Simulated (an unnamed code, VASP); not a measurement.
## One calculation of Au, two programs

```xyz
2
Lattice="2.9000 0.0000 0.0000 -1.4500 2.5115 0.0000 0.0000 0.0000 4.8800" Properties=species:S:1:pos:R:3 pbc="T T T"
Au   -0.0707    1.6036    3.6600
Au    1.4500    0.8372    1.2200
```

Alike in both runs: task single point; functional r2SCAN; k mesh 18 × 18 × 10; occupations gaussian, width 0.15 eV; no spin polarisation.

|  | VASP | unnamed code |
| --- | --- | --- |
| version | VASP 6.6.1 | unnamed code |
| potentials or method | VASP PAW PBE potentials, release 64 (Au) | scalar-relativistic, plane waves, PAW |
| plane-wave cutoff (eV) | 550 | 500 |
| valence electrons in the cell | 22 | 38 |

|  | VASP | unnamed code | unnamed code less VASP |
| --- | --- | --- | --- |
| gap on the k mesh at the Fermi level (eV) | none | none | - |
| pressure (GPa) | -1.2 | -1.4 | -0.26 |
| traceless stress, the component that is largest in VASP (GPa) | -0.23 | -0.24 | -0.008 |
| rms of the force components (eV/Å) | 0.028 | 0.027 | -0.0009 |

VASP's potentials were made for PBE, not for r2SCAN. Atom by atom the forces differ by 0.001 eV/Å (rms over components). A gap of «none» marks a metal or a gap that the smearing closes. VASP's potentials hold 22 valence electrons a cell and the unnamed code's 38, so a difference there can come from the potentials and not from the codes.

Neither program's run includes spin-orbit coupling.

How long it took:

- unnamed code: 40 s of wall time on 1 thread of an AMD EPYC 9R45 (Zen 5), started by `dft run input.yaml --threads 1 --pin off --max-ram 2560MiB --backend cpu --events-out ev --progress --plain --runs-dir out`.

Each run was timed once on a host shared with other jobs, which can slow it. A run may also have computed things that aren't shown. The unnamed code was a development build. These times show the scale of the cost.
